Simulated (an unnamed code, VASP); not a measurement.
## Two plane-wave programs on C

INCAR

```
SYSTEM = C
  PREC = Accurate
  ENCUT = 520
  EDIFF = 1E-6
  ISMEAR = -1
  SIGMA = 0.02
  LREAL = .False.
  LASPH = .True.
  NELM = 80
  ALGO = Normal
  ISIF = 2
  LWAVE = .False.
  LCHARG = .False.
  GGA = PE
  NBANDS = 16
```

The input KPOINTS:

```
regular mesh
0
Gamma
  18 18 6
  0 0 0
```

The input POSCAR:

```
C
1.0
    1.2280479700     -2.1270618200      0.0000000000
    1.2280479700      2.1270618200      0.0000000000
    0.0000000000      0.0000000000      7.1732677600
C
4
Direct
    0.0833794600      0.9166205400      0.7531376000
    0.5833794600      0.4166205400      0.2468624000
    0.9166205400      0.0833794600      0.2468624000
    0.4166205400      0.5833794600      0.7531376000
```

Input for the unnamed code:

```yaml
crystal:
  lattice:
    - [1.22804797, -2.12706182, 0.0]
    - [1.22804797, 2.12706182, 0.0]
    - [0.0, 0.0, 7.17326776]
  atoms:
    - { symbol: C, position: [0.08337946, 0.91662054, 0.7531376] }
    - { symbol: C, position: [0.58337946, 0.41662054, 0.2468624] }
    - { symbol: C, position: [0.91662054, 0.08337946, 0.2468624] }
    - { symbol: C, position: [0.41662054, 0.58337946, 0.7531376] }
basis:
  ecutwfc: 420
kpoints:
  mp_grid: { grid: [18, 18, 6] }
hamiltonian:
  xc: pbe
scf:
  occupations: { method: fermi_dirac, width: 0.02 }
output:
  forces: true
  stress: true
  eigenvalues: true
```

Alike in both runs: task single point; functional PBE; k mesh 18 × 18 × 6; occupations fermi-dirac, width 0.02 eV; no spin polarisation.

|  | VASP | unnamed code |
| --- | --- | --- |
| version | VASP 6.6.1 | unnamed code |
| potentials or method | VASP PAW PBE potentials, release 64 (C) | scalar-relativistic, plane waves, PAW |
| plane-wave cutoff (eV) | 520 | 420 |
| valence electrons in the cell | 16 | 16 |

|  | VASP | unnamed code | unnamed code less VASP |
| --- | --- | --- | --- |
| gap on the k mesh at the Fermi level (eV) | 0.02 | 0.02 | 0.000 |
| least direct gap on the mesh (eV) | 0.02 | 0.02 | 0.000 |
| pressure (GPa) | 4.2 | 3.7 | -0.41 |
| traceless stress, the component that is largest in VASP (GPa) | -2.58 | -2.06 | +0.519 |
| rms of the force components (eV/Å) | 0.015 | 0.015 | -0.0001 |

Atom by atom the forces differ by 0.000 eV/Å (rms over components).

Time and hardware:

- unnamed code: 8.9 s of wall time on 1 thread of an Arm Neoverse V1, started by `dft run input.yaml --threads 1 --pin off --max-ram 2560MiB --backend cpu --events-out ev --progress --plain --runs-dir out`.

Each run was timed once on a shared host, so it is rough. A time includes anything else that the run computed. The unnamed code was a development build.
